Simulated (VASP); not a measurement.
Wanted: the native input for a VASP 6.6.1 run.

```
Task                   : single point
Functional             : PBEsol
Potentials or basis    : VASP PAW PBE potentials, release 64 (Hf_pv, N)
Cutoff                 : 520 eV
k mesh                 : 11 × 5 × 1
Occupations            : gaussian, width 0.1 eV
Spin                   : no spin polarisation
Dipole correction      : yes
Further INCAR settings : LREAL = Auto; ALGO = Normal; EDIFF = 1e-06; NBANDS = 90
```

The structure of Hf2N lies in POSCAR:

```
Hf2N
1.0
    3.2274489812      0.0000000000      0.0000000000
    0.0000000000      7.4890229599      0.0000000000
    0.0000000000      0.0000000000     25.5525830168
Hf N
12 6
Direct
    0.0000000000      0.0000000000      0.2992426252
    0.5000000000      0.7003838506      0.3532711499
    0.5000000000      0.2996161494      0.3532711499
    0.0000000000      0.0000000000      0.4136350697
    0.0000000000      0.5000000000      0.4403403360
    0.5000000000      0.2051169132      0.5000000042
    0.5000000000      0.7948830868      0.5000000042
    0.0000000000      0.5000000000      0.5596596652
    0.0000000000      0.0000000000      0.5863649288
    0.5000000000      0.7003838507      0.6467288488
    0.5000000000      0.2996161493      0.6467288488
    0.0000000000      0.0000000000      0.7007573704
    0.0000000000      0.5000000000      0.3504819014
    0.5000000000      0.0000000000      0.3548869617
    0.0000000000      0.0000000000      0.5000000013
    0.5000000000      0.5000000000      0.5000000048
    0.0000000000      0.5000000000      0.6495181009
    0.5000000000      0.0000000000      0.6451130287
```

These files were run (other wordings do the same):

INCAR

```
SYSTEM = Hf2N
ALGO = Normal
DIPOL = 0.5 0.5 0.500
EDIFF = 1E-6
ENCUT = 520
GGA = PS
IDIPOL = 3
ISIF = 2
ISMEAR = 0
LASPH = .True.
LCHARG = .False.
LDIPOL = .True.
LREAL = Auto
LWAVE = .False.
NBANDS = 90
NELM = 80
PREC = Accurate
SIGMA = 0.1
```

KPOINTS

```
k-points
0
Gamma
  11 5 1
  0 0 0
```

Potentials or basis: VASP PAW PBE potentials, release 64 (Hf_pv, N).

Launch:

```console
$ cat potpaw_PBE.64/Hf_pv/POTCAR potpaw_PBE.64/N/POTCAR > POTCAR
$ mpirun -np 1 vasp_std > vasp.out
```

Results of the run:

```
Largest force          : 0.105 eV/Å
Band gap on the k mesh : zero (bands 75 and 76 overlap by 0.89 eV)
```

Caveat: the PAW data sets were made with another functional, which shifts forces and pressure a little; spin-orbit coupling is left out, which moves the levels of the heavy elements.

Wall time 95 min on 1 thread of Intel Xeon 8259CL, on a shared host, peak memory 0.92 GiB.
